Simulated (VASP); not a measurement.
Here is a VASP 6.6.1 calculation.

Contents of INCAR:

```
  PREC = Accurate
  ENCUT = 520
  EDIFF = 1E-6
  ISMEAR = -1
  SIGMA = 0.05
  LREAL = False
  LASPH = True
  NELM = 150
  ALGO = Normal
  ISIF = 2
  LWAVE = False
  LCHARG = True
  MAGMOM = 0 0 1.5
  LORBIT = 11
  LSORBIT = True
  GGA_COMPAT = False
  LORBMOM = True
  LMAXMIX = 4
  GGA = PE
  LVHAR = True
  NBANDS = 21
```

The input KPOINTS:

```
regular mesh
0
Gamma
  16 16 16
```

File POSCAR:

```
Ni
1.0
    2.3292659376      0.0000000000      0.0000000000
    0.0000000000      2.3292659376      0.0000000000
    0.0000000000      0.0000000000      2.3292659376
Ni
1
Direct
    0.0000000000      0.0000000000      0.0000000000
```

Potentials or basis: VASP PAW PBE potentials, release 64 (Ni).

Launch:

```bash
$ cat potpaw_PBE.64/Ni/POTCAR > POTCAR
$ mpirun -np 1 vasp_ncl > vasp.out
```

(1) Predict the net moment.

(2) What does it give for the pressure?

## Answers

(1) 0.54 μB per cell.

(2) -0.1 GPa.

Run time: the PBE single point with spin-orbit coupling behind this took 6 min of wall time on one MPI rank of Intel Xeon Platinum 8488C (Sapphire Rapids). The host was shared with other jobs.
